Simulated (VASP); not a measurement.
# CaCuH2 (R-3m) in VASP: notebook

Runs on CaCuH2. Level: PBE. Tasks: single point, relaxation of the atoms.

All numbers are computed with VASP 6.6.1; they aren't measurements. Logs are shortened: lines on timing, memory, paths and dates and some standing lists are left out, and cuts for length are marked.

**1. The cell of the first run**

The structure is trigonal, space group R-3m (No. 166). Conventional cell: a = 3.890 Å, b = 3.890 Å, c = 13.072 Å, α = 90.00°, β = 90.00°, γ = 120.00°. Within 3.2 Å of Ca (site symmetry -3m) lie 6 H at 2.33 Å and 6 Cu at 3.13 Å. Cu (site symmetry -3m) has 2 H at 1.55 Å within 2.1 Å. Within 2.1 Å of H (site symmetry 3m) lie 1 Cu at 1.55 Å.

**2. Single point, PBE**

File INCAR:

```
SYSTEM = CaCuH2
PREC     = Accurate       ! precision mode
ENCUT    = 520            ! plane-wave cutoff, eV
EDIFF    = 1E-6           ! SCF threshold, eV
ISMEAR   = -1             ! smearing method
SIGMA    = 0.05           ! smearing width, eV
LREAL    = .False.        ! projectors in reciprocal space
LASPH    = .True.         ! aspherical terms in the spheres
NELM     = 80             ! most SCF steps
ALGO     = Normal         ! electronic algorithm
ISIF     = 2              ! what is computed and relaxed
LWAVE    = .False.        ! write WAVECAR
LCHARG   = .False.        ! write CHGCAR
GGA      = PE             ! functional
NBANDS   = 20             ! bands
```

File KPOINTS:

```
Automatic mesh
0
Gamma
  6 6 6
  0 0 0
```

File POSCAR:

```
CaCuH2
1.0
    1.9452415840      1.1230874188      4.3573795704
   -1.9452415840      1.1230874188      4.3573795704
    0.0000000000     -2.2461698376      4.3573808591
Ca Cu H
1 1 2
Direct
    0.5000000000      0.5000000000      0.5000000000
    0.0000000000      0.0000000000      0.0000000000
    0.8817615330      0.8817615330      0.8817615330
    0.1182384670      0.1182384670      0.1182384670
```

Potentials or basis: VASP PAW PBE potentials, release 64 (Ca_sv, Cu, H).

Started as:

```console
$ cat potpaw_PBE.64/Ca_sv/POTCAR potpaw_PBE.64/Cu/POTCAR potpaw_PBE.64/H/POTCAR > POTCAR
$ mpirun -np 1 vasp_std > vasp.out
```

OUTCAR:

```text
SYSTEM = CaCuH2
   PREC = Accurate
   ENCUT = 520
   EDIFF = 1E-6
   ISMEAR = -1
   LREAL = .False.
   LASPH = .True.
   NELM = 80
   ISIF = 2
   GGA = PE

 ion  position               nearest neighbor table
   1  0.500  0.500  0.500-
   2  0.000  0.000  0.000-   3 1.55   4 1.55
   3  0.882  0.882  0.882-   2 1.55
   4  0.118  0.118  0.118-   2 1.55

  LATTYP: Found a trigonal (rhomboedric) cell.
 ALAT       =     4.9022491665
 COS(alpha) =     0.6850900935

  Lattice vectors:

 A1 = (   1.9452415840,   1.1230874188,   4.3573795704)
 A2 = (  -1.9452415840,   1.1230874188,   4.3573795704)
 A3 = (   0.0000000000,  -2.2461698376,   4.3573808591)

Analysis of symmetry for initial positions (statically):
=====================================================================
 Subroutine PRICEL returns:
 Original cell was already a primitive cell.

 Routine SETGRP: Setting up the symmetry group for a
 trigonal (rhombohedral) supercell.

 Subroutine GETGRP returns: Found 12 space group operations
 (whereof 12 operations were pure point group operations)
 out of a pool of 12 trial point group operations.

The static configuration has the point symmetry D_3d.

Analysis of symmetry for dynamics (positions and initial velocities):
=====================================================================
 Subroutine PRICEL returns:
 Original cell was already a primitive cell.

 Routine SETGRP: Setting up the symmetry group for a
 trigonal (rhombohedral) supercell.

 Subroutine GETGRP returns: Found 12 space group operations
 (whereof 12 operations were pure point group operations)
 out of a pool of 12 trial point group operations.

The dynamic configuration has the point symmetry D_3d.

 Subroutine INISYM returns: Found 12 space group operations
 (whereof 12 operations are pure point group operations),
 and found     1 'primitive' translations

----------------------------------------------------------------------------------------

                                     Primitive cell

  volume of cell :      57.1167

  direct lattice vectors                    reciprocal lattice vectors
     1.945241584  1.123087419  4.357379570     0.257037483  0.148400689  0.076498512
    -1.945241584  1.123087419  4.357379570    -0.257037483  0.148400689  0.076498512
     0.000000000 -2.246169838  4.357380859     0.000000000 -0.296801290  0.076498682

  length of vectors
     4.902249167  4.902249167  4.902249167     0.306501312  0.306501312  0.306501312

  position of ions in fractional coordinates (direct lattice)
     0.500000000  0.500000000  0.500000000
     0.000000000  0.000000000  0.000000000
     0.881761533  0.881761533  0.881761533
     0.118238467  0.118238467  0.118238467

  ion indices of the primitive-cell ions
   primitive index   ion index
                 1           1
                 2           2
                 3           3
                 4           4

----------------------------------------------------------------------------------------

 KPOINTS: Automatic mesh

Automatic generation of k-mesh.
 Grid dimensions read from file:
 generate k-points for:    6    6    6

 Generating k-lattice:

  Cartesian coordinates                     Fractional coordinates (reciprocal lattice)
     0.042839580  0.024733448  0.012749752     0.166666667  0.000000000  0.000000000
    -0.042839580  0.024733448  0.012749752     0.000000000  0.166666667  0.000000000
     0.000000000 -0.049466882  0.012749780     0.000000000  0.000000000  0.166666667

  Length of vectors
     0.051083552  0.051083552  0.051083552

  Shift w.r.t. Gamma in fractional coordinates (k-lattice)
     0.000000000  0.000000000  0.000000000

 Subroutine IBZKPT returns following result:
 ===========================================

 Found     32 irreducible k-points:

 Following reciprocal coordinates:
            Coordinates               Weight
  0.000000  0.000000  0.000000      1.000000
  0.166667  0.000000  0.000000      6.000000
  0.333333  0.000000  0.000000      6.000000
  0.500000  0.000000  0.000000      3.000000
  0.166667  0.166667  0.000000      6.000000
  0.333333  0.166667  0.000000     12.000000
[... 16 lines left out ...]
  0.500000  0.500000  0.166667      6.000000
 -0.333333  0.500000  0.166667     12.000000
 [... further k-points ...]
   k-points           NKPTS =     32   k-points in BZ     NKDIM =     32   number of bands    NBANDS=     20
   number of dos      NEDOS =    301   number of ions     NIONS =      4
   total plane-waves  NPLWV =  46656
   dimension x,y,z NGX =    36 NGY =   36 NGZ =   36
   dimension x,y,z NGXF=    72 NGYF=   72 NGZF=   72
   ions per type =               1   1   2
   NGX,Y,Z   is equivalent  to a cutoff of  12.21, 12.21, 12.21 a.u.
   NGXF,Y,Z  is equivalent  to a cutoff of  24.42, 24.42, 24.42 a.u.
 SYSTEM =  CaCuH2
   PREC   = accura    normal or accurate (medium, high low for compatibility)
   ISTART =      0    job   : 0-new  1-cont  2-samecut
   ICHARG =      2    charge: 1-file 2-atom 10-const
   ISPIN  =      1    spin polarized calculation?
   LNONCOLLINEAR =      F non collinear calculations
   LSORBIT =      F    spin-orbit coupling
   LASPH  =      T    aspherical Exc in radial PAW
   ENCUT  =  520.0 eV  38.22 Ry    6.18 a.u.   9.11  9.11  9.11*2*pi/ulx,y,z
   NELM   =     80;   NELMIN=  2; NELMDL= -5     # of ELM steps
   EDIFF  = 0.1E-05   stopping-criterion for ELM
   LREAL  =      F    real-space projection
   EDIFFG = 0.1E-04   stopping-criterion for IOM
   NSW    =      0    number of steps for IOM
   IBRION =     -1    ionic relax: 0-MD 1-quasi-New 2-CG
   NFREE  =      0    steps in history (QN), initial steepest desc. (CG)
   ISIF   =      2    stress and relaxation
   ISYM   =      2    0-nonsym 1-usesym 2-fastsym
   POTIM  = 0.5000    time-step for ionic-motion
   TEBEG  =    0.0;   TEEND  =   0.0 temperature during run
   PSTRESS=    0.0 pullay stress
   NELECT =      23.0000    total number of electrons
   NUPDOWN=      -1.0000    fix difference up-down
   EMIN   =  10.00;   EMAX   =-10.00  energy-range for DOS
   EFERMI =   0.00;   METHOD = LEGACY
   ISMEAR =    -1;   SIGMA  =   0.05  broadening in eV -4-tet -1-fermi 0-gaus
   EFERMI_NEDOS =   21; number of points for ismear=-14 and -15
   IALGO  =     38    algorithm
   IMIX   =      4    mixing-type and parameters
     AMIX     =   0.40;   BMIX     =  1.00
     AMIX_MAG =   1.60;   BMIX_MAG =  1.00
  volume/ion in A,a.u.               =      14.28        96.36
  Fermi-wavevector in a.u.,A,eV,Ry     =   1.208917  2.284521 19.884638  1.461480
  Thomas-Fermi vector in A             =   2.344510
   LORBIT       =      0    0 simple, 1 ext, 2 COOP (PROOUT), +10 PAW based schemes
   GGA     = PE    functional components
   LHFCALC =     F    Hartree Fock is set to
   AEXX    =    0.0000 exact exchange contribution
   IVDW    =     0    specifies the selected vdW correction
   LEPSILON=     F    determine dielectric tensor
   LRPA    =     F    only Hartree local field effects (RPA)
 non-spin polarized calculation
  energy-cutoff  :      520.00
  volume of cell :       57.12
 maximum number of plane-waves:      1564
   NGX = 19   NGY = 19   NGZ = 19

 number of electron      22.9999991 magnetization

 Free energy of the ion-electron system (eV)
  ---------------------------------------------------
  ext. energy  EPLUGINS =         0.00000000
  ---------------------------------------------------
  free energy    TOTEN  =       -13.23344051 eV

  energy without entropy =      -13.21912355  energy(sigma->0) =      -13.22628203

 E-fermi :   3.0565     XC(G=0):  -9.1750

 val. band max:        3.0485786217   @ k =  -0.1667   0.3333   0.1667
 cond. band min:       3.0850471769   @ k =   0.5000   0.3333   0.1667
 fundamental gap:      0.0364685552
 Fermi energy:         3.0564785291

 k-point     1 :       0.0000    0.0000    0.0000
  band No.  band energies     occupation
      1     -38.1851      2.00000
      2     -19.2275      2.00000
      3     -19.1479      2.00000
      4     -19.1479      2.00000
      5      -5.2236      2.00000
      6      -0.9052      2.00000
[... 12 lines left out ...]
     19      10.1121      0.00000
     20      10.6063      0.00000

 k-point     2 :       0.1667    0.0000    0.0000
  band No.  band energies     occupation
      1     -38.1820      2.00000
      2     -19.2237      2.00000
      3     -19.1885      2.00000
      4     -19.1559      2.00000
      5      -4.9115      2.00000
      6      -0.8063      2.00000
[... 12 lines left out ...]
     19      10.5627      0.00000
     20      10.5938      0.00000

 k-point     3 :       0.3333    0.0000    0.0000
  band No.  band energies     occupation
      1     -38.1758      2.00000
      2     -19.2690      2.00000
      3     -19.2150      2.00000
      4     -19.1718      2.00000
      5      -4.1721      2.00000
      6      -1.3458      2.00000
[... 12 lines left out ...]
     19      10.3305      0.00000
     20      11.0146      0.00000

 k-point     4 :       0.5000    0.0000    0.0000
  band No.  band energies     occupation
      1     -38.1727      2.00000
      2     -19.3081      2.00000
      3     -19.2111      2.00000
      4     -19.1797      2.00000
      5      -3.6875      2.00000
      6      -1.7563      2.00000
[... 12 lines left out ...]
     19       9.6153      0.00000
     20      10.7523      0.00000

 k-point     5 :       0.1667    0.1667    0.0000
  band No.  band energies     occupation
      1     -38.1820      2.00000
      2     -19.2250      2.00000
      3     -19.1882      2.00000
      4     -19.1562      2.00000
      5      -4.8528      2.00000
      6      -0.9209      2.00000
[... 12 lines left out ...]
     19       9.8812      0.00000
     20      10.8582      0.00000

 k-point     6 :       0.3333    0.1667    0.0000
  band No.  band energies     occupation
      1     -38.1773      2.00000
      2     -19.2404      2.00000
      3     -19.2193      2.00000
      4     -19.1759      2.00000
      5      -4.2961      2.00000
      6      -1.3512      2.00000
[... 12 lines left out ...]
     19       9.9842      0.00000
     20      10.9271      0.00000

 k-point     7 :       0.5000    0.1667    0.0000
  band No.  band energies     occupation
      1     -38.1727      2.00000
      2     -19.2863      2.00000
      3     -19.2123      2.00000
      4     -19.2009      2.00000
      5      -3.7130      2.00000
      6      -1.7175      2.00000
[... 12 lines left out ...]
     19       9.4868      0.00000
     20      10.4486      0.00000
[... 277 lines left out ...]
 k-point    20 :       0.5000    0.3333    0.1667
  band No.  band energies     occupation
      1     -38.1771      2.00000
      2     -19.2397      2.00000
      3     -19.2249      2.00000
      4     -19.1766      2.00000
      5      -3.8393      2.00000
      6      -2.1465      2.00000
[... 12 lines left out ...]
     19       9.9659      0.00000
     20      10.6488      0.00000

 k-point    21 :      -0.3333    0.3333    0.1667
  band No.  band energies     occupation
      1     -38.1726      2.00000
      2     -19.2844      2.00000
      3     -19.2148      2.00000
      4     -19.2018      2.00000
      5      -3.5608      2.00000
      6      -1.9689      2.00000
[... 12 lines left out ...]
     19      10.0085      0.00000
     20      10.2596      0.00000

 k-point    22 :      -0.1667    0.3333    0.1667
  band No.  band energies     occupation
      1     -38.1727      2.00000
      2     -19.2846      2.00000
      3     -19.2125      2.00000
      4     -19.2011      2.00000
      5      -3.8510      2.00000
      6      -1.4668      2.00000
[... 12 lines left out ...]
     19       9.7426      0.00000
     20      10.3447      0.00000

 k-point    23 :       0.5000    0.5000    0.1667
  band No.  band energies     occupation
      1     -38.1756      2.00000
      2     -19.2653      2.00000
      3     -19.2233      2.00000
      4     -19.1730      2.00000
      5      -3.6680      2.00000
      6      -2.2095      2.00000
[... 12 lines left out ...]
     19       9.6916      0.00000
     20      10.1247      0.00000

 k-point    24 :      -0.3333    0.5000    0.1667
  band No.  band energies     occupation
      1     -38.1726      2.00000
      2     -19.2828      2.00000
      3     -19.2160      2.00000
      4     -19.2024      2.00000
      5      -3.5681      2.00000
      6      -1.9591      2.00000
[... 12 lines left out ...]
     19      10.1989      0.00000
     20      10.7192      0.00000

 [... further k-points ...]

------------------------ aborting loop because EDIFF is reached ----------------------------------------

  FORCE on cell =-STRESS in cart. coord.  units (eV):
  Direction    XX          YY          ZZ          XY          YZ          ZX
  --------------------------------------------------------------------------------------
  -------------------------------------------------------------------------------------
  Total        0.0341111      0.0341111      0.0934168      0.0000000      0.0000000      0.0000000
  in kB        0.9568483      0.9568483      2.6204305      0.0000000      0.0000006      0.0000000
  external PRESSURE =       1.5113757 kB  Pullay stress =       0.0000000 kB

 VOLUME and BASIS-vectors are now :
 -----------------------------------------------------------------------------
  energy-cutoff  :      520.00
  volume of cell :       57.12
      direct lattice vectors                 reciprocal lattice vectors
     1.945241584  1.123087419  4.357379570     0.257037483  0.148400689  0.076498512
    -1.945241584  1.123087419  4.357379570    -0.257037483  0.148400689  0.076498512
     0.000000000 -2.246169838  4.357380859     0.000000000 -0.296801290  0.076498682

 POSITION                                       TOTAL-FORCE (eV/Angst)
 -----------------------------------------------------------------------------------
      0.00000      0.00000      6.53607         0.000000      0.000000     -0.000000
      0.00000      0.00000      0.00000        -0.000000     -0.000000     -0.000000
      0.00000      0.00000     11.52651         0.000000     -0.000000     -0.035033
      0.00000      0.00000      1.54563         0.000000      0.000000      0.035033
 -----------------------------------------------------------------------------------
    total drift:                                0.000000      0.000000      0.000000

  FREE ENERGIE OF THE ION-ELECTRON SYSTEM (eV)
  ---------------------------------------------------
  free  energy   TOTEN  =       -13.2334405056 eV

  energy  without entropy=      -13.2191235451  energy(sigma->0) =      -13.22628203
```

Run time: 67 s. Hardware: 1 thread of Intel Xeon (Emerald Rapids), shared host; peak memory 0.22 GiB.

What came out:

```
Free energy            : -13.2334 eV
Pressure               : 0.2 GPa
Largest force          : 0.035 eV/Å
Band gap on the k mesh : zero (an odd number of electrons rules out a gap without spin polarisation)
```

Forces in eV/Å, atoms in the order of the input:
```
Ca   0.000  0.000  0.000
Cu   0.000  0.000  0.000
H    0.000  0.000 -0.035
H    0.000  0.000  0.035
```

Levels at points of the mesh, in eV from the Fermi level:
```csv
k point,band 9,band 10,band 11,band 12,band 13,band 14
"(0.00, 0.00, 0.00)",-3.12,-3.10,-3.10,0.33,2.72,2.72
"(0.50, 0.00, 0.00)",-3.27,-2.90,-2.53,-1.14,2.29,2.68
"(0.50, 0.50, 0.00)",-3.34,-2.90,-2.61,0.21,0.54,3.69
"(0.50, 0.50, 0.50)",-3.28,-3.06,-3.06,2.04,2.04,2.69
```

Caveat: an odd number of electrons without spin polarisation forces a metal; a magnetic or distorted state may lie lower.

**3. Relaxation of the atoms, PBE**

File INCAR:

```
SYSTEM = CaCuH2
PREC     = Accurate       ! precision mode
ENCUT    = 520            ! plane-wave cutoff, eV
EDIFF    = 1E-7           ! SCF threshold, eV
ISMEAR   = -1             ! smearing method
SIGMA    = 0.05           ! smearing width, eV
LREAL    = .False.        ! projectors in reciprocal space
LASPH    = .True.         ! aspherical terms in the spheres
NELM     = 100            ! most SCF steps
ALGO     = Normal         ! electronic algorithm
ISIF     = 2              ! what is computed and relaxed
LWAVE    = .False.        ! write WAVECAR
LCHARG   = .False.        ! write CHGCAR
GGA      = PE             ! functional
IBRION   = 2              ! ionic algorithm
NSW      = 60             ! ionic steps
EDIFFG   = -0.01          ! ionic threshold
```

File KPOINTS:

```
regular mesh
0
Gamma
  6 6 6
  0 0 0
```

File POSCAR:

```
CaCuH2
1.0
    1.9452400000      1.1230900000      4.3573800000
   -1.9452400000      1.1230900000      4.3573800000
    0.0000000000     -2.2461700000      4.3573800000
Ca Cu H
1 1 2
Direct
    0.5000000000      0.5000000000      0.5000000000
    0.0000000000      0.0000000000      0.0000000000
    0.8818100000      0.8818100000      0.8818100000
    0.1181900000      0.1181900000      0.1181900000
```

Potentials or basis: VASP PAW PBE potentials, release 64 (Ca_sv, Cu, H).

Started as:

```console
$ cat potpaw_PBE.64/Ca_sv/POTCAR potpaw_PBE.64/Cu/POTCAR potpaw_PBE.64/H/POTCAR > POTCAR
$ mpirun -np 1 vasp_std > vasp.out
```

Wall time 2.1 min (1 thread of Intel Xeon (Emerald Rapids), shared host); peak memory 0.23 GiB.

Results (log left out):

- Free energy: -13.2336 eV
- Energy gained by relaxing: 0.0 meV/atom
- Ionic steps: 3
- Pressure after relaxing: 0.1 GPa
- Largest force after relaxing: 0.008 eV/Å
- Band gap on the k mesh: zero (an odd number of electrons rules out a gap without spin polarisation)

Forces on the atoms (eV/Å):
```
Ca   0.000  0.000  0.000
Cu   0.000  0.000  0.000
H    0.000  0.000  0.008
H    0.000  0.000 -0.008
```

Stress tensor (GPa, compression positive):
```
 0.13  0.00  0.00
 0.00  0.13  0.00
 0.00  0.00 -0.05
```

The path:
```tsv
step	energy change (eV)	largest force (eV/Å)	pressure (GPa)
1	0.0000	0.0415	0.21
2	-0.0001	0.0210	0.14
3	-0.0002	0.0084	0.07
```

Final structure:
```cif
data_structure
_symmetry_space_group_name_H-M 'P 1'
_symmetry_Int_Tables_number 1
_cell_length_a 4.9022
_cell_length_b 4.9022
_cell_length_c 4.9022
_cell_angle_alpha 46.757
_cell_angle_beta 46.757
_cell_angle_gamma 46.757
_cell_volume 57.12
loop_
_atom_site_label
_atom_site_type_symbol
_atom_site_fract_x
_atom_site_fract_y
_atom_site_fract_z
_atom_site_occupancy
Ca1 Ca 0.50000 0.50000 0.50000 1
Cu1 Cu 0.00000 0.00000 0.00000 1
H1 H 0.88143 0.88143 0.88143 1
H2 H 0.11857 0.11857 0.11857 1
```

Levels at points of the mesh, in eV from the Fermi level:
| k point | band 8 | band 9 | band 10 | band 11 | band 12 | band 13 | band 14 | band 15 |
| --- | --- | --- | --- | --- | --- | --- | --- | --- |
| (0.00, 0.00, 0.00) | -3.37 | -3.11 | -3.09 | -3.09 | 0.32 | 2.72 | 2.72 | 3.99 |
| (0.50, 0.00, 0.00) | -3.32 | -3.26 | -2.90 | -2.53 | -1.14 | 2.29 | 2.69 | 3.53 |
| (0.50, 0.50, 0.00) | -3.36 | -3.33 | -2.90 | -2.60 | 0.22 | 0.53 | 3.69 | 3.92 |
| (0.50, 0.50, 0.50) | -3.27 | -3.27 | -3.06 | -3.06 | 2.05 | 2.05 | 2.67 | 3.42 |

Caveat: an odd number of electrons without spin polarisation forces a metal; a magnetic or distorted state may lie lower.

The gap in the log of VASP goes by the Fermi energy; the results here count the filled bands.